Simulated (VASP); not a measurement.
# SiC (Cmm2) in VASP: a series of runs

The runs below take SiC through single point, with r2SCAN.

Program: VASP 6.6.1. These are calculated values, not measurements. Logs are shortened: lines on timing, memory, paths and dates and some standing lists are left out, and cuts for length are marked.

### 1 The cell of the first run

It takes space group Cmm2 (No. 35, orthorhombic). Conventional cell: a = 6.161 Å, b = 6.161 Å, c = 4.356 Å, α = 90.00°, β = 90.00°, γ = 90.00°. Si (site symmetry m) has 4 C at 1.82 to 1.89 Å within 2.4 Å. Within 2.5 Å of Si (site symmetry m) lie 4 C at 1.89 to 1.96 Å. C (site symmetry mm2) has 4 Si at 1.82 to 1.96 Å within 2.4 Å. C (site symmetry mm2) has 4 Si at 1.89 Å within 2.5 Å. Within 2.5 Å of C (site symmetry 2) lie 4 Si at 1.89 Å.

### 2 Single point, r2SCAN (atom 5 (C) moved -0.120 Å along Cartesian [0 0 1])

File POSCAR:

```
SiC
1.0
    4.3562899640      0.0000000000      0.0000000000
    0.0000000000     -4.3562899640      0.0000000000
    0.0000000000      0.0000000000     -4.3562899640
Si C
4 4
Direct
    0.0000000000      0.0000000000      0.0000000000
    0.5000000000      0.5000000000      0.0000000000
    0.5000000000      0.0000000000      0.5000000000
    0.0000000000      0.5000000000      0.5000000000
    0.7500000000      0.7500000000      0.7775463757
    0.2500000000      0.2500000000      0.7500000000
    0.2500000000      0.7500000000      0.2500000000
    0.7500000000      0.2500000000      0.2500000000
```

File INCAR.step1:

```
PREC = Accurate
ENCUT = 520
ISMEAR = 0
SIGMA = 0.05
LREAL = False
LASPH = True
NELM = 80
NBANDS = 26
GGA = PE
ALGO = Normal
EDIFF = 1E-4
LWAVE = True
LCHARG = False
```

File INCAR.step2:

```
PREC = Accurate
ENCUT = 520
EDIFF = 1E-6
ISMEAR = 0
SIGMA = 0.05
LREAL = False
LASPH = True
NELM = 80
ALGO = Normal
ISIF = 2
LWAVE = False
LCHARG = False
METAGGA = R2SCAN
LMIXTAU = True
NBANDS = 26
ISTART = 1
```

File KPOINTS:

```
Automatic mesh
0
Gamma
  6 6 6
```

Potentials or basis: VASP PAW PBE potentials, release 64 (Si, C).

Run with:

```bash
$ cat potpaw_PBE.64/Si/POTCAR potpaw_PBE.64/C/POTCAR > POTCAR
$ cp INCAR.step1 INCAR
$ mpirun -np 1 vasp_std > vasp.out
$ cp INCAR.step2 INCAR
$ mpirun -np 1 vasp_std > vasp.out
```

OUTCAR:

```text
PREC = Accurate
   ENCUT = 520
   EDIFF = 1E-6
   ISMEAR = 0
   LREAL = False
   LASPH = True
   NELM = 80
   ISIF = 2
   METAGGA = R2SCAN
   ISTART = 1

 ion  position               nearest neighbor table
   1  0.000  0.000  0.000-   5 1.82   6 1.89   7 1.89   8 1.89   3 3.08   4 3.08   2 3.08   3 3.08
                             4 3.08   2 3.08   4 3.08   4 3.08   2 3.08   3 3.08   3 3.08   2 3.08
   2  0.500  0.500  0.000-   5 1.82   6 1.89   7 1.89   8 1.89   3 3.08   4 3.08   1 3.08   3 3.08
                             4 3.08   1 3.08   3 3.08   3 3.08   1 3.08   4 3.08   4 3.08   1 3.08
   3  0.500  0.000  0.500-   6 1.89   7 1.89   8 1.89   5 1.96   2 3.08   4 3.08   1 3.08   1 3.08
                             2 3.08   2 3.08   4 3.08   2 3.08   1 3.08   4 3.08   1 3.08   4 3.08
   4  0.000  0.500  0.500-   6 1.89   7 1.89   8 1.89   5 1.96   2 3.08   3 3.08   1 3.08   1 3.08
                             2 3.08   1 3.08   3 3.08   1 3.08   2 3.08   3 3.08   2 3.08   3 3.08
   5  0.750  0.750  0.778-   1 1.82   2 1.82   3 1.96   4 1.96
   6  0.250  0.250  0.750-   1 1.89   2 1.89   3 1.89   4 1.89
   7  0.250  0.750  0.250-   1 1.89   2 1.89   3 1.89   4 1.89
   8  0.750  0.250  0.250-   1 1.89   2 1.89   3 1.89   4 1.89

  LATTYP: Found a simple cubic cell.
 ALAT       =     4.3562899640

  Lattice vectors:

 A1 = (   4.3562899640,   0.0000000000,   0.0000000000)
 A2 = (   0.0000000000,  -4.3562899640,   0.0000000000)
 A3 = (   0.0000000000,   0.0000000000,  -4.3562899640)

Analysis of symmetry for initial positions (statically):
=====================================================================
 Subroutine PRICEL returns:
 Original cell was already a primitive cell.

 Routine SETGRP: Setting up the symmetry group for a
 simple cubic supercell.

 Subroutine GETGRP returns: Found  4 space group operations
 (whereof  2 operations were pure point group operations)
 out of a pool of 48 trial point group operations.

The static configuration has the point symmetry C_1h.
 The point group associated with its full space group is C_2v.

Analysis of symmetry for dynamics (positions and initial velocities):
=====================================================================
 Subroutine PRICEL returns:
 Original cell was already a primitive cell.

 Routine SETGRP: Setting up the symmetry group for a
 simple cubic supercell.

 Subroutine GETGRP returns: Found  4 space group operations
 (whereof  2 operations were pure point group operations)
 out of a pool of 48 trial point group operations.

[... 119 lines left out ...]
   ISIF   =      2    stress and relaxation
   ISYM   =      2    0-nonsym 1-usesym 2-fastsym
   POTIM  = 0.5000    time-step for ionic-motion
   TEBEG  =    0.0;   TEEND  =   0.0 temperature during run
   PSTRESS=    0.0 pullay stress
   NELECT =      32.0000    total number of electrons
   NUPDOWN=      -1.0000    fix difference up-down
   EMIN   =  10.00;   EMAX   =-10.00  energy-range for DOS
   EFERMI =   0.00;   METHOD = LEGACY
   ISMEAR =     0;   SIGMA  =   0.05  broadening in eV -4-tet -1-fermi 0-gaus
   EFERMI_NEDOS =   21; number of points for ismear=-14 and -15
   IALGO  =     38    algorithm
   IMIX   =      4    mixing-type and parameters
     AMIX     =   0.40;   BMIX     =  1.00
     AMIX_MAG =   1.60;   BMIX_MAG =  1.00
  volume/ion in A,a.u.               =      10.33        69.74
  Fermi-wavevector in a.u.,A,eV,Ry     =   1.193094  2.254621 19.367534  1.423474
  Thomas-Fermi vector in A             =   2.329117
   LORBIT       =      0    0 simple, 1 ext, 2 COOP (PROOUT), +10 PAW based schemes
   METAGGA = R2SCAN    functional components
   LHFCALC =     F    Hartree Fock is set to
   AEXX    =    0.0000 exact exchange contribution
   IVDW    =     0    specifies the selected vdW correction
   LEPSILON=     F    determine dielectric tensor
   LRPA    =     F    only Hartree local field effects (RPA)
 non-spin polarized calculation
 Gauss-broadening in eV      SIGMA  =   0.05
  energy-cutoff  :      520.00
  volume of cell :       82.67
 maximum number of plane-waves:      2272
   NGX = 17   NGY = 17   NGZ = 17

 number of electron      32.0000007 magnetization

 Free energy of the ion-electron system (eV)
  ---------------------------------------------------
  ext. energy  EPLUGINS =         0.00000000
  ---------------------------------------------------
  free energy    TOTEN  =       -77.13599080 eV

  energy without entropy =      -77.13599080  energy(sigma->0) =      -77.13599080

 E-fermi :   8.3468     XC(G=0): -11.9401

 val. band max:        8.1429868729   @ k =   0.0000   0.0000   0.0000
 cond. band min:       9.7124375402   @ k =   0.0000   0.0000   0.0000
 fundamental gap:      1.5694506672
 Fermi energy:         8.3467784165

 k-point     1 :       0.0000    0.0000    0.0000
  band No.  band energies     occupation
      1      -8.1985      2.00000
      2      -3.1257      2.00000
      3      -3.1009      2.00000
      4      -3.0945      2.00000
      5      -0.1371      2.00000
      6      -0.0350      2.00000
[... 685 lines left out ...]
     25      17.6731      0.00000
     26      17.6908      0.00000

 [... further k-points ...]

------------------------ aborting loop because EDIFF is reached ----------------------------------------

  FORCE on cell =-STRESS in cart. coord.  units (eV):
  Direction    XX          YY          ZZ          XY          YZ          ZX
  --------------------------------------------------------------------------------------
  -------------------------------------------------------------------------------------
  Total        0.3555795      0.3555795     -0.1249649     -0.9368424     -0.0000000      0.0000000
  in kB        6.8912336      6.8912336     -2.4218550    -18.1562756     -0.0000000      0.0000000
  external PRESSURE =       3.7868707 kB  Pullay stress =       0.0000000 kB

 VOLUME and BASIS-vectors are now :
 -----------------------------------------------------------------------------
  energy-cutoff  :      520.00
  volume of cell :       82.67
      direct lattice vectors                 reciprocal lattice vectors
     4.356289964  0.000000000  0.000000000     0.229553131  0.000000000  0.000000000
     0.000000000 -4.356289964  0.000000000     0.000000000 -0.229553131  0.000000000
     0.000000000  0.000000000 -4.356289964     0.000000000  0.000000000 -0.229553131

 POSITION                                       TOTAL-FORCE (eV/Angst)
 -----------------------------------------------------------------------------------
      0.00000      0.00000      0.00000         0.404932     -0.404932     -0.645072
      2.17814     -2.17814      0.00000        -0.404932      0.404932     -0.645072
      2.17814      0.00000     -2.17814         0.233318      0.233318     -0.519705
      0.00000     -2.17814     -2.17814        -0.233318     -0.233318     -0.519705
      3.26722     -3.26722     -3.38722         0.000000     -0.000000      2.857681
      1.08907     -1.08907     -3.26722         0.000000     -0.000000      0.129791
      1.08907     -3.26722     -1.08907         0.000000     -0.000000     -0.328959
      3.26722     -1.08907     -1.08907         0.000000     -0.000000     -0.328959
 -----------------------------------------------------------------------------------
    total drift:                                0.000000     -0.000000     -0.000186

  FREE ENERGIE OF THE ION-ELECTRON SYSTEM (eV)
  ---------------------------------------------------
  free  energy   TOTEN  =       -77.1359907989 eV

  energy  without entropy=      -77.1359907989  energy(sigma->0) =      -77.13599080
```

OSZICAR.step1:

```text
N       E                     dE             d eps       ncg     rms          rms(c)
DAV:   1     0.739695495562E+02    0.73970E+02   -0.14298E+04  2704   0.109E+03
DAV:   2    -0.605479500134E+02   -0.13452E+03   -0.12527E+03  3538   0.196E+02
DAV:   3    -0.674660948597E+02   -0.69181E+01   -0.68721E+01  3620   0.413E+01
DAV:   4    -0.675510188649E+02   -0.84924E-01   -0.84798E-01  3420   0.535E+00
DAV:   5    -0.675524768308E+02   -0.14580E-02   -0.14574E-02  3536   0.662E-01    0.177E+01
DAV:   6    -0.602570094693E+02    0.72955E+01   -0.19656E+01  3412   0.194E+01    0.799E+00
DAV:   7    -0.600964173305E+02    0.16059E+00   -0.20137E+00  3538   0.640E+00    0.352E+00
DAV:   8    -0.600640973523E+02    0.32320E-01   -0.10363E-01  3298   0.158E+00    0.866E-01
DAV:   9    -0.600618633803E+02    0.22340E-02   -0.14781E-02  3426   0.639E-01    0.173E-01
DAV:  10    -0.600623104829E+02   -0.44710E-03   -0.16916E-03  3452   0.199E-01    0.824E-02
DAV:  11    -0.600623510099E+02   -0.40527E-04   -0.20129E-04  2418   0.843E-02
   1 F= -.60062351E+02 E0= -.60062351E+02  d E =-.406479E-13
```

Wall time 2 min (1 thread of Intel Xeon 6975P-C (Granite Rapids), shared host); peak memory 0.23 GiB.

What came out:

- Free energy: -77.1360 eV
- Pressure: 0.4 GPa
- Largest force: 2.858 eV/Å
- Band gap on the k mesh: 1.57 eV

Forces in eV/Å, atoms in the order of the input:
```
Si   0.405 -0.405 -0.645
Si  -0.405  0.405 -0.645
Si   0.233  0.233 -0.520
Si  -0.233 -0.233 -0.520
C    0.000  0.000  2.858
C    0.000  0.000  0.130
C    0.000  0.000 -0.329
C    0.000  0.000 -0.329
```

Levels at points of the mesh, in eV from the valence-band top:
```tsv
k point	band 12	band 13	band 14	band 15	band 16	band 17	band 18	band 19	band 20	band 21
(0.00, 0.00, 0.00)	-3.48	-3.35	-0.30	-0.18	0.00	1.57	1.58	1.62	4.51	4.68
(0.50, 0.00, 0.00)	-3.65	-2.17	-2.17	-2.14	-2.12	4.37	4.38	5.54	5.56	6.66
(0.00, 0.00, 0.50)	-3.59	-2.41	-2.21	-2.13	-1.94	4.36	4.40	5.58	5.63	6.69
(0.50, 0.50, 0.00)	-4.56	-1.63	-1.40	-1.38	-1.16	5.72	5.86	5.96	6.09	9.06
(0.00, 0.50, 0.50)	-4.51	-1.51	-1.39	-1.36	-1.24	5.78	5.79	6.00	6.01	8.91
(0.50, 0.50, 0.50)	-1.26	-1.26	-1.25	-1.19	-0.94	5.79	5.83	5.84	5.85	7.36
```

Caveat: the cell differs from its parent crystal (atom 5 (C) moved -0.120 Å along Cartesian [0 0 1]); the PAW data sets were made with another functional, which shifts forces and pressure a little. A k mesh can miss the band edges.

(Continued in part 2 of 2.)
